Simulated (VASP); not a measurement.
# AlGa3O6 (R3) in VASP: settings compared

AlGa3O6 is run at these levels: PBE, PBEsol; tasks: single point.

Everything below comes from runs of VASP 6.6.1. Logs are shortened: lines on timing, memory, paths and dates and some standing lists are left out, and cuts for length are marked.

### 1 The cell of the first run

It takes space group R3 (No. 146, trigonal). Conventional cell: a = 4.929 Å, b = 4.929 Å, c = 13.325 Å, α = 90.00°, β = 90.00°, γ = 120.00°. Within 2.5 Å of Al (site symmetry 3) lie 6 O at 1.88 to 1.97 Å. Ga (site symmetry 3) has 6 O at 1.92 to 2.09 Å within 2.5 Å. Ga (site symmetry 3) has 6 O at 1.92 to 2.08 Å within 2.5 Å. Within 2.5 Å of Ga (site symmetry 3) lie 6 O at 1.92 to 2.07 Å. O (site symmetry 1) has 3 Ga at 1.92 to 2.09 Å and 1 Al at 1.97 Å within 2.5 Å. O (site symmetry 1) has 1 Al at 1.88 Å and 3 Ga at 1.92 to 2.08 Å within 2.5 Å.

### 2 Single point, PBE

INCAR

```
SYSTEM = AlGa3O6
ALGO     = Normal         ! electronic algorithm
EDIFF    = 1E-6           ! SCF threshold, eV
ENCUT    = 520            ! plane-wave cutoff, eV
GGA      = PE             ! functional
ISIF     = 2              ! what is computed and relaxed
ISMEAR   = -1             ! smearing method
LASPH    = .True.         ! aspherical terms in the spheres
LCHARG   = .True.         ! write CHGCAR
LELF     = .True.         ! ELF
LREAL    = .False.        ! projectors in reciprocal space
LVHAR    = .True.       
LWAVE    = .False.        ! write WAVECAR
NBANDS   = 50             ! bands
NELM     = 80             ! most SCF steps
PREC     = Accurate       ! precision mode
SIGMA    = 0.02           ! smearing width, eV
```

KPOINTS

```
k-points
0
Gamma
  6 6 6
  0 0 0
```

POSCAR

```
AlGa3O6
1.0
    2.4643179219      1.4227746139      4.4417557903
   -2.4643179219      1.4227746139      4.4417557903
    0.0000000000     -2.8455492328      4.4417557887
Al Ga O
1 3 6
Direct
    0.8504135176      0.8504135176      0.8504135176
    0.6414783119      0.6414783119      0.6414783119
    0.3552449197      0.3552449197      0.3552449197
    0.1453192822      0.1453192822      0.1453192822
    0.7486727104      0.4557691482      0.0534373152
    0.9468615796      0.2363182241      0.5664849912
    0.0534373152      0.7486727104      0.4557691482
    0.4557691482      0.0534373152      0.7486727104
    0.5664849912      0.9468615796      0.2363182241
    0.2363182241      0.5664849912      0.9468615796
```

Potentials or basis: VASP PAW PBE potentials, release 64 (Al, Ga_d, O).

Command:

```
$ cat potpaw_PBE.64/Al/POTCAR potpaw_PBE.64/Ga_d/POTCAR potpaw_PBE.64/O/POTCAR > POTCAR
$ mpirun -np 1 vasp_std > vasp.out
```

OUTCAR:

```text
SYSTEM = AlGa3O6
   EDIFF = 1E-6
   ENCUT = 520
   GGA = PE
   ISIF = 2
   ISMEAR = -1
   LASPH = .True.
   LREAL = .False.
   NELM = 80
   PREC = Accurate

 ion  position               nearest neighbor table
   1  0.850  0.850  0.850-   6 1.88   9 1.88  10 1.88   5 1.97   7 1.97   8 1.97   2 2.78   4 2.89
                             4 2.89   4 2.89
   2  0.641  0.641  0.641-  10 1.92   9 1.92   6 1.92   7 2.09   5 2.09   8 2.09   1 2.78   3 2.91
                             3 2.91   3 2.91
   3  0.355  0.355  0.355-   5 1.92   8 1.92   7 1.92   6 2.08  10 2.08   9 2.08   4 2.80   2 2.91
                             2 2.91   2 2.91
   4  0.145  0.145  0.145-   7 1.92   8 1.92   5 1.92  10 2.07   6 2.07   9 2.07   3 2.80   1 2.89
                             1 2.89   1 2.89
   5  0.749  0.456  0.053-   4 1.92   3 1.92   1 1.97   2 2.09
   6  0.947  0.236  0.566-   1 1.88   2 1.92   4 2.07   3 2.08
   7  0.053  0.749  0.456-   4 1.92   3 1.92   1 1.97   2 2.09
   8  0.456  0.053  0.749-   4 1.92   3 1.92   1 1.97   2 2.09
   9  0.566  0.947  0.236-   1 1.88   2 1.92   4 2.07   3 2.08
  10  0.236  0.566  0.947-   1 1.88   2 1.92   4 2.07   3 2.08

  LATTYP: Found a trigonal (rhomboedric) cell.
 ALAT       =     5.2750682387
 COS(alpha) =     0.5635170313

  Lattice vectors:

 A1 = (   2.4643179219,   1.4227746139,   4.4417557903)
 A2 = (  -2.4643179219,   1.4227746139,   4.4417557903)
 A3 = (   0.0000000000,  -2.8455492328,   4.4417557887)

Analysis of symmetry for initial positions (statically):
=====================================================================
 Subroutine PRICEL returns:
 Original cell was already a primitive cell.

 Routine SETGRP: Setting up the symmetry group for a
 trigonal (rhombohedral) supercell.

 Subroutine GETGRP returns: Found  3 space group operations
 (whereof  3 operations were pure point group operations)
 out of a pool of 12 trial point group operations.

The static configuration has the point symmetry C_3 .

Analysis of symmetry for dynamics (positions and initial velocities):
=====================================================================
 Subroutine PRICEL returns:
 Original cell was already a primitive cell.

 Routine SETGRP: Setting up the symmetry group for a
 trigonal (rhombohedral) supercell.

 Subroutine GETGRP returns: Found  3 space group operations
 (whereof  3 operations were pure point group operations)
 out of a pool of 12 trial point group operations.

The dynamic configuration has the point symmetry C_3 .

 Subroutine INISYM returns: Found  3 space group operations
 (whereof  3 operations are pure point group operations),
 and found     1 'primitive' translations

----------------------------------------------------------------------------------------

                                     Primitive cell

  volume of cell :      93.4413

  direct lattice vectors                    reciprocal lattice vectors
     2.464317922  1.422774614  4.441755790     0.202895899  0.117142002  0.075045399
    -2.464317922  1.422774614  4.441755790    -0.202895899  0.117142002  0.075045399
     0.000000000 -2.845549233  4.441755789     0.000000000 -0.234284004  0.075045398

  length of vectors
     5.275068239  5.275068239  5.275068239     0.246009769  0.246009769  0.246009769

  position of ions in fractional coordinates (direct lattice)
     0.850413518  0.850413518  0.850413518
     0.641478312  0.641478312  0.641478312
     0.355244920  0.355244920  0.355244920
     0.145319282  0.145319282  0.145319282
     0.748672710  0.455769148  0.053437315
     0.946861580  0.236318224  0.566484991
     0.053437315  0.748672710  0.455769148
     0.455769148  0.053437315  0.748672710
     0.566484991  0.946861580  0.236318224
     0.236318224  0.566484991  0.946861580

  ion indices of the primitive-cell ions
   primitive index   ion index
                 1           1
                 2           2
                 3           3
                 4           4
                 5           5
                 6           6
                 7           7
                 8           8
                 9           9
                10          10

----------------------------------------------------------------------------------------

 KPOINTS: k-points

Automatic generation of k-mesh.
 Grid dimensions read from file:
 generate k-points for:    6    6    6

 Generating k-lattice:

  Cartesian coordinates                     Fractional coordinates (reciprocal lattice)
     0.033815983  0.019523667  0.012507566     0.166666667  0.000000000  0.000000000
    -0.033815983  0.019523667  0.012507566     0.000000000  0.166666667  0.000000000
     0.000000000 -0.039047334  0.012507566     0.000000000  0.000000000  0.166666667

  Length of vectors
     0.041001628  0.041001628  0.041001628

  Shift w.r.t. Gamma in fractional coordinates (k-lattice)
     0.000000000  0.000000000  0.000000000

 Subroutine IBZKPT returns following result:
 ===========================================

 Found     40 irreducible k-points:

 Following reciprocal coordinates:
            Coordinates               Weight
  0.000000  0.000000  0.000000      1.000000
  0.166667 -0.000000  0.000000      6.000000
  0.333333 -0.000000  0.000000      6.000000
  0.500000  0.000000 -0.000000      3.000000
  0.166667  0.166667  0.000000      6.000000
  0.333333  0.166667  0.000000      6.000000
[... 16 lines left out ...]
  0.333333  0.333333  0.166667      6.000000
  0.500000  0.333333  0.166667      6.000000
 [... further k-points ...]
   k-points           NKPTS =     40   k-points in BZ     NKDIM =     40   number of bands    NBANDS=     50
   number of dos      NEDOS =    301   number of ions     NIONS =     10
   total plane-waves  NPLWV =  64000
   dimension x,y,z NGX =    40 NGY =   40 NGZ =   40
   dimension x,y,z NGXF=    80 NGYF=   80 NGZF=   80
   ions per type =               1   3   6
   NGX,Y,Z   is equivalent  to a cutoff of  12.61, 12.61, 12.61 a.u.
   NGXF,Y,Z  is equivalent  to a cutoff of  25.21, 25.21, 25.21 a.u.
 SYSTEM =  AlGa3O6
   PREC   = accura    normal or accurate (medium, high low for compatibility)
   ISTART =      0    job   : 0-new  1-cont  2-samecut
   ICHARG =      2    charge: 1-file 2-atom 10-const
   ISPIN  =      1    spin polarized calculation?
   LNONCOLLINEAR =      F non collinear calculations
   LSORBIT =      F    spin-orbit coupling
   LASPH  =      T    aspherical Exc in radial PAW
   ENCUT  =  520.0 eV  38.22 Ry    6.18 a.u.   9.81  9.81  9.81*2*pi/ulx,y,z
   NELM   =     80;   NELMIN=  2; NELMDL= -5     # of ELM steps
   EDIFF  = 0.1E-05   stopping-criterion for ELM
   LREAL  =      F    real-space projection
   EDIFFG = 0.1E-04   stopping-criterion for IOM
   NSW    =      0    number of steps for IOM
   IBRION =     -1    ionic relax: 0-MD 1-quasi-New 2-CG
   NFREE  =      0    steps in history (QN), initial steepest desc. (CG)
   ISIF   =      2    stress and relaxation
   ISYM   =      2    0-nonsym 1-usesym 2-fastsym
   POTIM  = 0.5000    time-step for ionic-motion
   TEBEG  =    0.0;   TEEND  =   0.0 temperature during run
   PSTRESS=    0.0 pullay stress
   NELECT =      78.0000    total number of electrons
   NUPDOWN=      -1.0000    fix difference up-down
   EMIN   =  10.00;   EMAX   =-10.00  energy-range for DOS
   EFERMI =   0.00;   METHOD = LEGACY
   ISMEAR =    -1;   SIGMA  =   0.02  broadening in eV -4-tet -1-fermi 0-gaus
   EFERMI_NEDOS =   21; number of points for ismear=-14 and -15
   IALGO  =     38    algorithm
   IMIX   =      4    mixing-type and parameters
     AMIX     =   0.40;   BMIX     =  1.00
     AMIX_MAG =   1.60;   BMIX_MAG =  1.00
  volume/ion in A,a.u.               =       9.34        63.06
  Fermi-wavevector in a.u.,A,eV,Ry     =   1.541441  2.912900 32.327972  2.376039
  Thomas-Fermi vector in A             =   2.647386
   LORBIT       =      0    0 simple, 1 ext, 2 COOP (PROOUT), +10 PAW based schemes
   GGA     = PE    functional components
   LHFCALC =     F    Hartree Fock is set to
   AEXX    =    0.0000 exact exchange contribution
   IVDW    =     0    specifies the selected vdW correction
   LEPSILON=     F    determine dielectric tensor
   LRPA    =     F    only Hartree local field effects (RPA)
 non-spin polarized calculation
  energy-cutoff  :      520.00
  volume of cell :       93.44
 maximum number of plane-waves:      2534
   NGX = 19   NGY = 19   NGZ = 19

 number of electron      77.9999988 magnetization

 Free energy of the ion-electron system (eV)
  ---------------------------------------------------
  ext. energy  EPLUGINS =         0.00000000
  ---------------------------------------------------
  free energy    TOTEN  =       -63.05983911 eV

  energy without entropy =      -63.05983911  energy(sigma->0) =      -63.05983911

 E-fermi :   5.4488     XC(G=0): -12.0953

 val. band max:        4.9664682264   @ k =  -0.1667   0.1667   0.0000
 cond. band min:       8.4405926516   @ k =   0.0000   0.0000   0.0000
 fundamental gap:      3.4741244253
 Fermi energy:         5.4488370371

 k-point     1 :       0.0000    0.0000    0.0000
  band No.  band energies     occupation
      1     -14.1457      2.00000
      2     -12.0483      2.00000
      3     -12.0483      2.00000
      4     -12.0288      2.00000
      5     -11.8174      2.00000
      6     -11.8174      2.00000
[... 42 lines left out ...]
     49      16.5757      0.00000
     50      18.3612      0.00000

 k-point     2 :       0.1667   -0.0000    0.0000
  band No.  band energies     occupation
      1     -14.0156      2.00000
      2     -12.1987      2.00000
      3     -12.0736      2.00000
      4     -11.9967      2.00000
      5     -11.8570      2.00000
      6     -11.8245      2.00000
[... 42 lines left out ...]
     49      16.9414      0.00000
     50      17.9473      0.00000

 k-point     3 :       0.3333   -0.0000    0.0000
  band No.  band energies     occupation
      1     -13.6506      2.00000
      2     -12.5821      2.00000
      3     -12.1223      2.00000
      4     -11.9999      2.00000
      5     -11.8987      2.00000
      6     -11.8379      2.00000
[... 1102 lines left out ...]
     49      17.3040      0.00000
     50      17.8734      0.00000

 k-point    24 :       0.5000    0.3333    0.1667
  band No.  band energies     occupation
      1     -13.4380      2.00000
      2     -12.6096      2.00000
      3     -12.2281      2.00000
      4     -12.1281      2.00000
      5     -11.9677      2.00000
      6     -11.8165      2.00000
[... 42 lines left out ...]
     49      17.5213      0.00000
     50      17.7539      0.00000

 [... further k-points ...]
[... 5 lines left out ...]
  --------------------------------------------------------------------------------------
  -------------------------------------------------------------------------------------
  Total        5.9017342      5.9017342      5.2399539     -0.0000001      0.0000000      0.0000000
  in kB      101.1932292    101.1932292     89.8461093     -0.0000022      0.0000000      0.0000000
  external PRESSURE =      97.4108559 kB  Pullay stress =       0.0000000 kB

 VOLUME and BASIS-vectors are now :
 -----------------------------------------------------------------------------
  energy-cutoff  :      520.00
  volume of cell :       93.44
      direct lattice vectors                 reciprocal lattice vectors
     2.464317922  1.422774614  4.441755790     0.202895899  0.117142002  0.075045399
    -2.464317922  1.422774614  4.441755790    -0.202895899  0.117142002  0.075045399
     0.000000000 -2.845549233  4.441755789     0.000000000 -0.234284004  0.075045398

 POSITION                                       TOTAL-FORCE (eV/Angst)
 -----------------------------------------------------------------------------------
      0.00000     -0.00000     11.33199         0.000000     -0.000000      0.020663
      0.00000     -0.00000      8.54787         0.000000      0.000000     -0.082786
      0.00000     -0.00000      4.73373         0.000000     -0.000000      0.050978
      0.00000     -0.00000      1.93642         0.000000      0.000000     -0.087449
      0.72181      1.56159      5.58719        -0.062069      0.083966      0.081999
      1.75100      0.07144      7.77158         0.091120     -0.147674     -0.049134
     -1.71328     -0.15569      5.58719        -0.041682     -0.095736      0.081999
      0.99147     -1.40590      5.58719         0.103751      0.011770      0.081999
     -0.93737      1.48070      7.77158         0.082330      0.152750     -0.049134
     -0.81364     -1.55213      7.77158        -0.173450     -0.005075     -0.049134
 -----------------------------------------------------------------------------------
    total drift:                               -0.000000      0.000000     -0.000577

  FREE ENERGIE OF THE ION-ELECTRON SYSTEM (eV)
  ---------------------------------------------------
  free  energy   TOTEN  =       -63.0598391082 eV

  energy  without entropy=      -63.0598391082  energy(sigma->0) =      -63.05983911
```

Run time: 2.8 min. Hardware: 1 thread of AMD EPYC 9R45 (Zen 5), shared host; peak memory 0.29 GiB.

What came out:

| Property | Result |
| --- | --- |
| Free energy | -63.0598 eV |
| Pressure | 9.7 GPa |
| Largest force | 0.180 eV/Å |
| Band gap on the k mesh | 3.47 eV, indirect (least direct gap 3.65 eV) |

Forces on the atoms (eV/Å):
```
Al   0.000  0.000  0.021
Ga   0.000  0.000 -0.083
Ga   0.000  0.000  0.051
Ga   0.000  0.000 -0.087
O   -0.062  0.084  0.082
O    0.091 -0.148 -0.049
O   -0.042 -0.096  0.082
O    0.104  0.012  0.082
O    0.082  0.153 -0.049
O   -0.173 -0.005 -0.049
```

Stress tensor (GPa, compression positive):
```
10.12  0.00  0.00
 0.00 10.12  0.00
 0.00  0.00  8.98
```

### 3 Single point, PBEsol

This run uses another cell than the first one, of 9.41 Å³/atom, 1.007 times its volume.

INCAR

```
PREC     = Accurate       # precision mode
ENCUT    = 520            # plane-wave cutoff, eV
EDIFF    = 1E-6           # SCF threshold, eV
ISMEAR   = -1             # smearing method
SIGMA    = 0.02           # smearing width, eV
LREAL    = False          # projectors in reciprocal space
LASPH    = True           # aspherical terms in the spheres
NELM     = 60             # most SCF steps
ALGO     = Normal         # electronic algorithm
ISIF     = 2              # what is computed and relaxed
LWAVE    = False          # write WAVECAR
LCHARG   = True           # write CHGCAR
GGA      = PS             # functional
LELF     = True           # ELF
LVHAR    = True         
NBANDS   = 50             # bands
```

KPOINTS

```
Automatic mesh
0
Gamma
  6 6 6
```

POSCAR

```
AlGa3O6
1.0
    2.4720105180      1.4272159363      4.4452428733
   -2.4720105180      1.4272159363      4.4452428733
    0.0000000000     -2.8544318777      4.4452428717
Al Ga O
1 3 6
Direct
    0.8504669204      0.8504669204      0.8504669204
    0.6410311808      0.6410311808      0.6410311808
    0.3554252669      0.3554252669      0.3554252669
    0.1449800219      0.1449800219      0.1449800219
    0.7485723944      0.4566735495      0.0528703037
    0.9477584814      0.2361492189      0.5660726622
    0.0528703037      0.7485723944      0.4566735495
    0.4566735495      0.0528703037      0.7485723944
    0.5660726622      0.9477584814      0.2361492189
    0.2361492189      0.5660726622      0.9477584814
```

Potentials or basis: VASP PAW PBE potentials, release 64 (Al, Ga_d, O).

Command:

```
$ cat potpaw_PBE.64/Al/POTCAR potpaw_PBE.64/Ga_d/POTCAR potpaw_PBE.64/O/POTCAR > POTCAR
$ mpirun -np 1 vasp_std > vasp.out
```

Wall time 2.4 min (1 thread of AMD EPYC 9R45 (Zen 5), shared host); peak memory 0.3 GiB.

Results (log left out):

| Quantity | Value |
| --- | --- |
| Free energy | -67.4736 eV |
| Pressure | 0.5 GPa |
| Largest force | 0.034 eV/Å |
| Band gap on the k mesh | 3.32 eV, indirect (least direct gap 3.51 eV) |

Forces on the atoms (eV/Å):
```
Al   0.000  0.000 -0.001
Ga   0.000  0.000 -0.030
Ga   0.000  0.000  0.029
Ga   0.000  0.000 -0.034
O   -0.005  0.006  0.019
O    0.001 -0.028 -0.007
O   -0.002 -0.007  0.019
O    0.007  0.002  0.019
O    0.024  0.015 -0.007
O   -0.025  0.013 -0.007
```

Levels at points of the mesh, in eV from the valence-band top:
| k point | band 36 | band 37 | band 38 | band 39 | band 40 | band 41 | band 42 | band 43 |
| --- | --- | --- | --- | --- | --- | --- | --- | --- |
| (0.00, 0.00, 0.00) | -0.40 | -0.28 | -0.19 | -0.19 | 3.32 | 6.70 | 7.35 | 9.62 |
| (0.50, 0.00, 0.00) | -1.01 | -0.92 | -0.25 | -0.16 | 6.34 | 6.59 | 6.63 | 8.51 |
| (0.50, 0.50, 0.00) | -0.89 | -0.85 | -0.37 | -0.17 | 6.60 | 6.91 | 7.44 | 8.83 |
| (0.50, 0.50, 0.50) | -0.46 | -0.46 | -0.22 | -0.22 | 5.89 | 6.32 | 7.72 | 8.84 |

Caveat: the PAW data sets were made with another functional, which shifts forces and pressure a little.
